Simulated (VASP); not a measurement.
A run of VASP 6.6.1 is set up as follows.

Contents of INCAR:

```
SYSTEM = W
PREC = Accurate
ENCUT = 520
EDIFF = 1E-7
ISMEAR = -1
SIGMA = 0.1
LREAL = .FALSE.
LASPH = .TRUE.
NELM = 60
ALGO = Normal
ISIF = 2
LWAVE = .FALSE.
LCHARG = .TRUE.
GGA = PE
LELF = .TRUE.
LVHAR = .TRUE.
NBANDS = 36
```

The input KPOINTS:

```
Automatic mesh
0
G
  15 15 4
  0 0 0
```

The input POSCAR:

```
W
1.0
    2.7098054628      0.0000000000      0.0000000000
   -1.3549027314      2.3467603700      0.0000000000
    0.0000000000      0.0000000000      9.5474801149
W
4
Direct
    0.0000000000      0.0000000000      1.0000000000
    0.0000000000      0.0000000000      0.5000000000
    0.3333333333      0.6666666667      0.2500000000
    0.6666666667      0.3333333333      0.7500000000
```

Potentials or basis: VASP PAW PBE potentials, release 64 (W_sv).

Run with:

```bash
$ cat potpaw_PBE.64/W_sv/POTCAR > POTCAR
$ mpirun -np 1 vasp_std > vasp.out
```

Q: Estimate the pressure.

A: 28.7 GPa.

Q: What does it give for the band gap on the k mesh?

A: Zero (bands 28 and 29 overlap by 2.35 eV).

Stress tensor (GPa, compression positive):
```
30.59  0.00  0.00
 0.00 30.59  0.00
 0.00  0.00 24.84
```

Caveat: the stress differs along the axes, from 25 to 31 GPa; spin-orbit coupling is left out, which moves the levels of the heavy elements.

Timing: the PBE single point behind this (4 atoms in its input) took 91 s on one MPI rank of virtual AMD Turin. The host was shared with other jobs.
